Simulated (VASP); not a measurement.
Set up this calculation in VASP 6.6.1, as the native input.

| Item | Value |
| --- | --- |
| Task | single point |
| Functional | PBE-based screened hybrid with 25 % exact exchange |
| Potentials or basis | VASP PAW PBE potentials, release 64 (Ge_d) |
| Cutoff | 520 eV |
| k mesh | 4 × 4 × 4 |
| Occupations | fermi-dirac, width 0.05 eV |
| Spin | no spin polarisation |
| Dipole correction | no |
| Grid for exact exchange (PRECFOCK) | Normal |
| Share of exact exchange | 0.25 |
| Further INCAR settings | ALGO = Normal; EDIFF = 1e-07; NBANDS = 21 |
| Screening parameter | 0.3 1/Å |

Ge:

```xyz
2
Lattice="4.0934 0.0000 0.0000 -2.0467 3.5450 0.0000 0.0000 0.0000 3.2221" Properties=species:S:1:pos:R:3 pbc="T T T"
Ge    2.0467    1.1817    0.3587
Ge    0.0000    2.3634    2.8634
```

One way to write it, as run:

POSCAR

```
Ge
1.0
    4.0934464939     -0.0000028889      0.0000000000
   -2.0467207451      3.5450300972      0.0000000000
    0.0000000000      0.0000000000      3.2220565878
Ge
2
Direct
    0.6666666667      0.3333333333      0.1113234050
    0.3333333333      0.6666666667      0.8886765950
```

INCAR.step1

```
PREC     = Accurate       # precision mode
ENCUT    = 520            # plane-wave cutoff, eV
EDIFF    = 1E-5           # SCF threshold, eV
ISMEAR   = -1             # smearing method
SIGMA    = 0.05           # smearing width, eV
LREAL    = False          # projectors in reciprocal space
LASPH    = True           # aspherical terms in the spheres
NELM     = 100            # most SCF steps
ALGO     = Normal         # electronic algorithm
ISIF     = 2              # what is computed and relaxed
LWAVE    = True           # write WAVECAR
GGA      = PE             # functional
NBANDS   = 21             # bands
```

INCAR.step2

```
PREC     = Accurate       # precision mode
ENCUT    = 520            # plane-wave cutoff, eV
EDIFF    = 1E-7           # SCF threshold, eV
ISMEAR   = -1             # smearing method
SIGMA    = 0.05           # smearing width, eV
LREAL    = False          # projectors in reciprocal space
LASPH    = True           # aspherical terms in the spheres
NELM     = 100            # most SCF steps
ALGO     = Normal         # electronic algorithm
ISIF     = 2              # what is computed and relaxed
LWAVE    = False          # write WAVECAR
LCHARG   = True           # write CHGCAR
GGA      = PE             # functional
LHFCALC  = True           # exact exchange
AEXX     = 0.25           # exact-exchange fraction
HFSCREEN = 0.3            # screening, 1/A
PRECFOCK = Normal       
LELF     = True           # ELF
LVHAR    = True         
ISTART   = 1            
NBANDS   = 21             # bands
```

KPOINTS

```
Automatic mesh
0
Gamma
  4 4 4
```

Potentials or basis: VASP PAW PBE potentials, release 64 (Ge_d).

Command:

```bash
$ cat potpaw_PBE.64/Ge_d/POTCAR > POTCAR
$ cp INCAR.step1 INCAR
$ mpirun -np 1 vasp_std > vasp.out
$ cp INCAR.step2 INCAR
$ mpirun -np 1 vasp_std > vasp.out
```

It gave:

```yaml
Pressure: -0.1 GPa
Largest_force: 0.006 eV/Å
Band_gap_on_the_k_mesh: zero (bands 14 and 15 overlap by 4.36 eV)
```

Caveat: the k points lie up to 0.49 Å⁻¹ apart, too coarse for converged energies and pressures of a metal; the PAW data sets were made with another functional, which shifts forces and pressure a little.

Run time: 10 min on 1 thread of Intel(R) Xeon(R) 6975P-C (Granite Rapids) (shared host), peak memory 0.26 GiB.
